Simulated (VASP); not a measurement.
# Hf8Si7O32 (a cell with a defect) in VASP: further runs

Runs on Hf8Si7O32 (a cell with a defect). Level: PBE. Tasks: single point.

Everything below comes from runs of VASP 6.6.1. Logs are shortened: lines on timing, memory, paths and dates and some standing lists are left out, and cuts for length are marked.

## (1) The cell of the first run

The cell holds a defect, 47 atoms: a = 8.963 Å, b = 8.963 Å, c = 8.963 Å, α = 95.71°, β = 116.76°, γ = 116.76°.

## (2) Single point, PBE, collinear spin (atoms taken out, then relaxed in part)

File INCAR:

```
SYSTEM = Hf8Si7O32
PREC = Accurate ; ENCUT = 520
EDIFF = 1E-6 ; ISMEAR = 0
SIGMA = 0.01 ; LREAL = Auto
LASPH = .True. ; NELM = 150
ALGO = Normal ; ISIF = 2
LWAVE = .False. ; LCHARG = .False.
ISPIN = 2 ; MAGMOM = 0 0 0 0 0 0 0 0 0 0 0 0 0 0 0 0 0 0 0 0.5 0 0 0 0 0 0 0 0.5 0 0 0 0.5 0 0 0 0 0 0 0 0.5 0 0 0 0 0 0 0
LORBIT = 11 ; LMAXMIX = 4
GGA = PE ; NBANDS = 183
LUSENCCL = .False.
```

File KPOINTS:

```
Automatic mesh
0
Gamma
  2 2 2
  0.5 0.5 0.5
```

File POSCAR:

```
Hf8Si7O32
1.0
    0.0000000000      6.6454904175     -6.0144475520
   -6.6454904175      0.0000000000      6.0144475520
    6.6454904175      0.0000000000      6.0144475520
Hf Si O
8 7 32
Direct
    0.5000000000      0.3750000000      0.3750000000
    0.0000000000      0.1213776992      0.6213776992
    0.5000000000      0.8750000000      0.8750000000
    0.0000000000      0.6286223008      0.1286223008
    0.5050341326      0.2510151616      0.7510151616
    0.0000000000      0.0040189710     -0.0010151616
    0.4949658674      0.7459810290      0.2459810290
    0.0000000000      0.4989848384      0.5040189710
    0.5000000000      0.6250000000      0.6250000000
    1.0000000000      0.3750000000      0.8750000000
    0.5000000000      0.1250000000      0.1250000000
    0.4975372528     -0.0013361653      0.4986638347
    0.0000000000      0.7513361653      0.7488734181
    0.5024627472      0.5011265819      0.0011265819
    0.0000000000      0.2488734181      0.2513361653
    0.3169066449      0.8165557669      0.3165557669
    0.8157373324      0.5676017143      0.5674678134
    0.3153767442      0.3179348326      0.8179348326
    0.8157373324      0.0674678134      0.0676017143
    0.0000000000      0.6790711441      0.3670607098
    0.5017381462      0.4432227248      0.6271383157
    0.0000000000      0.1931057051      0.8770635940
    0.4982618538      0.9414845786      0.1254001695
    0.1842626676      0.2517304810      0.2518643819
    0.6846232558      0.0025580884      0.5025580884
    0.1842626676      0.7518643819      0.7517304810
    0.6830933551      0.4996491221     -0.0003508779
    0.0000000000      0.8670607098      0.1790711441
    0.4982618538      0.6254001695      0.4414845786
    1.0000000000      0.3770635940      0.6931057051
    0.5017381462      0.1271383157      0.9432227248
    0.1879895657      0.0709288559      0.5709288559
    0.6839155910      0.8085154214      0.8067772752
    0.1839578890      0.5568942949      0.0568942949
    0.6839155910      0.3067772752      0.3085154214
    1.0000000000      0.2503508779      0.4334442331
    0.4998660991      0.9981356181      0.6823982857
    1.0000000000      0.7474419116      0.9320651674
    0.5001339009      0.4982695190      0.1825321866
    0.8120104343      0.8829392902      0.3829392902
    0.3160844090      0.6228616843      0.6245998305
    0.8160421110      0.3729364060      0.8729364060
    0.3160844090      0.1245998305      0.1228616843
    0.4998660991      0.1823982857      0.4981356181
    0.0000000000      0.9334442331      0.7503508779
    0.5001339009      0.6825321866      0.9982695190
    0.0000000000      0.4320651674      0.2474419116
```

Potentials or basis: VASP PAW PBE potentials, release 64 (Hf_pv, Si, O).

Run with:

```console
$ cat potpaw_PBE.64/Hf_pv/POTCAR potpaw_PBE.64/Si/POTCAR potpaw_PBE.64/O/POTCAR > POTCAR
$ mpirun -np 1 vasp_std > vasp.out
```

OUTCAR:

```text
SYSTEM = Hf8Si7O32
   PREC = Accurate
   ENCUT = 520
   EDIFF = 1E-6
   ISMEAR = 0
   LREAL = Auto
   LASPH = .True.
   NELM = 150
   ISIF = 2
   ISPIN = 2
   LORBIT = 11
   GGA = PE

 ion  position               nearest neighbor table
   1  0.500  0.375  0.375-  44 2.14  24 2.14  17 2.14  39 2.14  43 2.27  29 2.27  21 2.27  35 2.27
                             9 3.01  11 3.01   5 3.64   6 3.64   8 3.64   7 3.64
   2  0.000  0.121  0.621-  36 2.14  45 2.14  32 2.14  40 2.14  18 2.15  25 2.15  30 2.32  22 2.32
                            10 3.05   8 3.64   6 3.64   5 3.67   7 3.67
   3  0.500  0.875  0.875-  37 2.14  26 2.14  19 2.14  46 2.14  41 2.27  23 2.27  31 2.27  33 2.27
                             9 3.01  11 3.01   5 3.64   6 3.64   8 3.64   7 3.64
   4  0.000  0.629  0.129-  16 2.14  27 2.14  28 2.14  20 2.14  38 2.15  47 2.15  42 2.32  34 2.32
                            10 3.05   7 3.64   5 3.64   6 3.67   8 3.67
   5  0.505  0.251  0.751-  42 2.11  32 2.12  21 2.14  31 2.14  27 2.26  37 2.26  44 2.26  18 2.32
                            12 2.99  14 3.02   1 3.64   3 3.64   4 3.64   2 3.67
   6  0.000  0.004  0.999-  22 2.11  28 2.12  43 2.14  33 2.14  45 2.26  19 2.26  24 2.26  38 2.32
                            15 2.99  13 3.02   1 3.64   3 3.64   2 3.64   4 3.67
   7  0.495  0.746  0.246-  34 2.11  40 2.12  23 2.14  29 2.14  16 2.26  39 2.26  46 2.26  25 2.32
                            14 2.99  12 3.02   1 3.64   3 3.64   4 3.64   2 3.67
   8  0.000  0.499  0.504-  30 2.11  20 2.12  41 2.14  35 2.14  36 2.26  17 2.26  26 2.26  47 2.32
                            13 2.99  15 3.02   3 3.64   1 3.64   2 3.64   4 3.67
   9  0.500  0.625  0.625-  21 1.64  29 1.64  33 1.64  41 1.64   1 3.01   3 3.01
  10  0.000  0.375  0.875-  22 1.63  30 1.63  34 1.63  42 1.63   2 3.05   4 3.05
  11  0.500  0.125  0.125-  31 1.64  23 1.64  35 1.64  43 1.64   1 3.01   3 3.01
  12  0.498  0.999  0.499-  16 1.63  37 1.64  44 1.64  25 1.65   5 2.99   7 3.02
  13  0.000  0.751  0.749-  45 1.63  26 1.64  17 1.64  38 1.65   8 2.99   6 3.02
  14  0.502  0.501  0.001-  27 1.63  39 1.64  46 1.64  18 1.65   7 2.99   5 3.02
  15  0.000  0.249  0.251-  36 1.63  24 1.64  19 1.64  47 1.65   6 2.99   8 3.02
  16  0.317  0.817  0.317-  12 1.63   4 2.14   7 2.26
  17  0.816  0.568  0.567-  13 1.64   1 2.14   8 2.26
[... 16 lines left out ...]
  34  0.184  0.557  0.057-  10 1.63   7 2.11   4 2.32
  35  0.684  0.307  0.309-  11 1.64   8 2.14   1 2.27
  36  0.000  0.250  0.433-  15 1.63   2 2.14   8 2.26
  37  0.500  0.998  0.682-  12 1.64   3 2.14   5 2.26
  38  0.000  0.747  0.932-  13 1.65   4 2.15   6 2.32
  39  0.500  0.498  0.183-  14 1.64   1 2.14   7 2.26
  40  0.812  0.883  0.383-   7 2.12   2 2.14
  41  0.316  0.623  0.625-   9 1.64   8 2.14   3 2.27
  42  0.816  0.373  0.873-  10 1.63   5 2.11   4 2.32
  43  0.316  0.125  0.123-  11 1.64   6 2.14   1 2.27
  44  0.500  0.182  0.498-  12 1.64   1 2.14   5 2.26
  45  0.000  0.933  0.750-  13 1.63   2 2.14   6 2.26
  46  0.500  0.683  0.998-  14 1.64   3 2.14   7 2.26
  47  0.000  0.432  0.247-  15 1.65   4 2.15   8 2.32

  LATTYP: Found a body centered tetragonal cell.
 ALAT       =     9.3981426770
 C/A-ratio  =     1.2799225887

  Lattice vectors:

 A1 = (   6.6454904175,   0.0000000000,  -6.0144475520)
 A2 = (  -6.6454904175,   0.0000000000,  -6.0144475520)
 A3 = (   0.0000000000,   6.6454904175,   6.0144475520)

Analysis of symmetry for initial positions (statically):
=====================================================================
 Subroutine PRICEL returns:
 Original cell was already a primitive cell.

 Routine SETGRP: Setting up the symmetry group for a
 body centered tetragonal supercell.

 Subroutine GETGRP returns: Found  8 space group operations
 (whereof  2 operations were pure point group operations)
 out of a pool of 16 trial point group operations.

The static configuration has the point symmetry C_1h.
 The point group associated with its full space group is D_2d.

Analysis of symmetry for dynamics (positions and initial velocities):
=====================================================================
 Subroutine PRICEL returns:
 Original cell was already a primitive cell.

 Routine SETGRP: Setting up the symmetry group for a
 body centered tetragonal supercell.

 Subroutine GETGRP returns: Found  8 space group operations
 (whereof  2 operations were pure point group operations)
 out of a pool of 16 trial point group operations.

The dynamic configuration has the point symmetry C_1h.
 The point group associated with its full space group is D_2d.

Analysis of structural, dynamic, and magnetic symmetry:
=====================================================================
 Subroutine PRICEL returns:
 Original cell was already a primitive cell.

 Routine SETGRP: Setting up the symmetry group for a
 body centered tetragonal supercell.

[... 170 lines left out ...]
   LASPH  =      T    aspherical Exc in radial PAW
   ENCUT  =  520.0 eV  38.22 Ry    6.18 a.u.  16.67 16.67 16.67*2*pi/ulx,y,z
   NELM   =    150;   NELMIN=  2; NELMDL= -5     # of ELM steps
   EDIFF  = 0.1E-05   stopping-criterion for ELM
   LREAL  =      T    real-space projection
   EDIFFG = 0.1E-04   stopping-criterion for IOM
   NSW    =      0    number of steps for IOM
   IBRION =     -1    ionic relax: 0-MD 1-quasi-New 2-CG
   NFREE  =      0    steps in history (QN), initial steepest desc. (CG)
   ISIF   =      2    stress and relaxation
   ISYM   =      2    0-nonsym 1-usesym 2-fastsym
   POTIM  = 0.5000    time-step for ionic-motion
   TEBEG  =    0.0;   TEEND  =   0.0 temperature during run
   PSTRESS=    0.0 pullay stress
   NELECT =     300.0000    total number of electrons
   NUPDOWN=      -1.0000    fix difference up-down
   EMIN   =  10.00;   EMAX   =-10.00  energy-range for DOS
   EFERMI =   0.00;   METHOD = LEGACY
   ISMEAR =     0;   SIGMA  =   0.01  broadening in eV -4-tet -1-fermi 0-gaus
   EFERMI_NEDOS =   21; number of points for ismear=-14 and -15
   IALGO  =     38    algorithm
   IMIX   =      4    mixing-type and parameters
     AMIX     =   0.40;   BMIX     =  1.00
     AMIX_MAG =   1.60;   BMIX_MAG =  1.00
  volume/ion in A,a.u.               =      11.30        76.27
  Fermi-wavevector in a.u.,A,eV,Ry     =   1.353179  2.557138 24.913546  1.831094
  Thomas-Fermi vector in A             =   2.480456
   LORBIT       =     11    0 simple, 1 ext, 2 COOP (PROOUT), +10 PAW based schemes
   GGA     = PE    functional components
   LHFCALC =     F    Hartree Fock is set to
   AEXX    =    0.0000 exact exchange contribution
   IVDW    =     0    specifies the selected vdW correction
   LEPSILON=     F    determine dielectric tensor
   LRPA    =     F    only Hartree local field effects (RPA)
 spin polarized calculation
 Gauss-broadening in eV      SIGMA  =   0.01
  energy-cutoff  :      520.00
  volume of cell :      531.23
 maximum number of plane-waves:     14292
 NGX is ok and might be reduce to    70
   NGX = 33   NGY = 33   NGZ = 33

 number of electron     300.0000025 magnetization       4.0000191

 Free energy of the ion-electron system (eV)
  ---------------------------------------------------
  ext. energy  EPLUGINS =         0.00000000
  ---------------------------------------------------
  free energy    TOTEN  =      -414.52119150 eV

  energy without entropy =     -414.52064684  energy(sigma->0) =     -414.52091917

 E-fermi :   2.7861     XC(G=0): -10.8056

 val. band max:        2.7763952072   @ k =   0.2500   0.2500   0.2500
 cond. band min:       2.7959043197   @ k =   0.2500   0.2500   0.2500
 fundamental gap:      0.0195091125
 Fermi energy:         2.7861497634

 spin component 1

 k-point     1 :       0.2500    0.2500    0.2500
  band No.  band energies     occupation
      1     -26.8611      1.00000
      2     -26.8564      1.00000
      3     -26.8410      1.00000
      4     -26.8410      1.00000
      5     -26.8402      1.00000
      6     -26.8356      1.00000
[... 484 lines left out ...]
    161       8.6806      0.00000
    162       8.7488      0.00000
 Fermi energy:         2.7861497634

 spin component 2

 k-point     1 :       0.2500    0.2500    0.2500
  band No.  band energies     occupation
      1     -26.8628      1.00000
      2     -26.8577      1.00000
      3     -26.8421      1.00000
      4     -26.8421      1.00000
      5     -26.8410      1.00000
      6     -26.8360      1.00000
[... 484 lines left out ...]
    161       8.7029      0.00000
    162       8.7606      0.00000
 [bands above 162 left out]

------------------------ aborting loop because EDIFF is reached ----------------------------------------

  FORCE on cell =-STRESS in cart. coord.  units (eV):
  Direction    XX          YY          ZZ          XY          YZ          ZX
  --------------------------------------------------------------------------------------
  -------------------------------------------------------------------------------------
  Total       -0.9068853     -0.9068853     -6.5730245      0.0000000      0.0000000      0.0000000
  in kB       -2.7351626     -2.7351626    -19.8242160      0.0000000      0.0000000      0.0000000
  external PRESSURE =      -8.4315137 kB  Pullay stress =       0.0000000 kB

 VOLUME and BASIS-vectors are now :
 -----------------------------------------------------------------------------
  energy-cutoff  :      520.00
  volume of cell :      531.23
      direct lattice vectors                 reciprocal lattice vectors
     0.000000000  6.645490417 -6.014447552     0.000000000  0.150477984 -0.000000000
    -6.645490417  0.000000000  6.014447552    -0.075238992  0.075238992  0.083133155
     6.645490417  0.000000000  6.014447552     0.075238992  0.075238992  0.083133155

 POSITION                                       TOTAL-FORCE (eV/Angst)
 -----------------------------------------------------------------------------------
      0.00000      3.32275      1.50361        -0.000000      0.000000      0.000000
      3.32275      0.00000      4.46726        -0.000000      0.000000     -0.048752
      0.00000      3.32275      7.51806        -0.000000      0.000000      0.000000
     -3.32275      0.00000      4.55441        -0.000000      0.000000      0.048752
      3.32275      3.35620      2.98916        -0.000000      0.030395      0.008616
      6.61204      0.00000      6.03251        -0.030395      0.000000     -0.008616
[... 39 lines left out ...]
      2.09823      3.32364      7.10106        -0.125293      0.001130      0.136054
     -1.22691      0.00000      4.08686        -0.142276      0.000000      0.125586
 -----------------------------------------------------------------------------------
    total drift:                                0.000000     -0.000004     -0.000001

  FREE ENERGIE OF THE ION-ELECTRON SYSTEM (eV)
  ---------------------------------------------------
  free  energy   TOTEN  =      -414.5211915000 eV

  energy  without entropy=     -414.5206468369  energy(sigma->0) =     -414.52091917

 total charge

# of ion       s       p       d       tot
------------------------------------------
    1        0.281   6.555   1.324   8.160
    2        0.290   6.583   1.369   8.241
    3        0.281   6.555   1.324   8.160
    4        0.290   6.583   1.369   8.241
    5        0.286   6.568   1.351   8.205
    6        0.286   6.568   1.351   8.205
[... 39 lines left out ...]
   46        1.556   3.601   0.000   5.156
   47        1.558   3.577   0.000   5.136
--------------------------------------------------
tot         56.864 173.423  10.790 241.077

 magnetization (x)

# of ion       s       p       d       tot
------------------------------------------
    1       -0.000  -0.000  -0.002  -0.002
    2       -0.001   0.001  -0.019  -0.019
    3       -0.000  -0.000  -0.002  -0.002
    4       -0.001   0.001  -0.019  -0.019
    5       -0.000   0.005   0.001   0.006
    6       -0.000   0.005   0.001   0.006
[... 39 lines left out ...]
   46        0.000   0.015   0.000   0.015
   47        0.004   0.071   0.000   0.075
--------------------------------------------------
tot          0.079   3.323  -0.039   3.363
```

It took 3 min on 1 × NVIDIA H100 80GB with 1 thread of AMD EPYC 7R13 (Zen 3), shared host; peak memory 1.9 GiB.

What came out:

```
Free energy                                           : -414.5212 eV
Pressure                                              : -0.8 GPa
Largest force                                         : 0.190 eV/Å
Band gap on the k mesh                                : 0.02 eV
Net moment                                            : 4.00 μB per cell
Site moments                                          : Hf -0.00, -0.02, +0.01 (each value once); Si -0.00, +0.00 (each value once); O +0.02, +0.01, +0.07, +0.68 (each value once) μB
Valence electrons inside the program's atomic spheres : Hf 8.16, 8.24, 8.21 (each value once); Si 1.66, 1.67 (each value once); O 5.16, 5.14, 4.87, 5.17 (each value once)
```

Forces on the atoms (eV/Å):
```
Hf   0.000  0.000  0.000
Hf   0.000  0.000 -0.049
Hf   0.000  0.000  0.000
Hf   0.000  0.000  0.049
Hf   0.000  0.030  0.009
Hf  -0.030  0.000 -0.009
Hf   0.000 -0.030  0.009
Hf   0.030  0.000 -0.009
Si   0.000  0.000  0.000
Si   0.000  0.000  0.000
Si   0.000  0.000  0.000
Si   0.000  0.006 -0.001
Si   0.006  0.000  0.001
Si   0.000 -0.006 -0.001
Si  -0.006  0.000  0.001
O    0.000 -0.125 -0.137
O   -0.001 -0.125 -0.136
O    0.000 -0.142 -0.126
O    0.001 -0.125 -0.136
O    0.043  0.000 -0.113
O    0.126  0.000 -0.132
O    0.138  0.000 -0.128
O    0.126  0.000 -0.132
O    0.001  0.125 -0.136
O    0.000  0.142 -0.126
O   -0.001  0.125 -0.136
O    0.000  0.125 -0.137
O   -0.043  0.000 -0.113
O   -0.126  0.000 -0.132
O   -0.138  0.000 -0.128
O   -0.126  0.000 -0.132
O    0.000  0.043  0.113
O    0.000  0.126  0.132
O    0.000  0.138  0.128
O    0.000  0.126  0.132
O    0.125  0.000  0.137
O    0.125 -0.001  0.136
O    0.142  0.000  0.126
O    0.125  0.001  0.136
O    0.000 -0.043  0.113
O    0.000 -0.126  0.132
O    0.000 -0.138  0.128
O    0.000 -0.126  0.132
O   -0.125 -0.001  0.136
O   -0.125  0.000  0.137
O   -0.125  0.001  0.136
O   -0.142  0.000  0.126
```

Levels at points of the mesh, in eV from the valence-band top:
Spin up:
```tsv
k point	band 150	band 151	band 152	band 153	band 154	band 155
(0.25, 0.25, 0.25)	-0.49	-0.48	-0.48	5.38	5.38	5.44
```
Spin down:
```
           k point  band 144  band 145  band 146  band 147  band 148  band 149  band 150  band 151  band 152  band 153
(0.25, 0.25, 0.25)     -0.47     -0.33     -0.22     -0.22      0.00      0.02      0.47      0.49      0.49      5.39
```

Caveat: the cell differs from its parent crystal (atoms taken out, then relaxed in part); spin-orbit coupling is left out, which moves the levels of the heavy elements.

(Continued in part 2 of 3.)
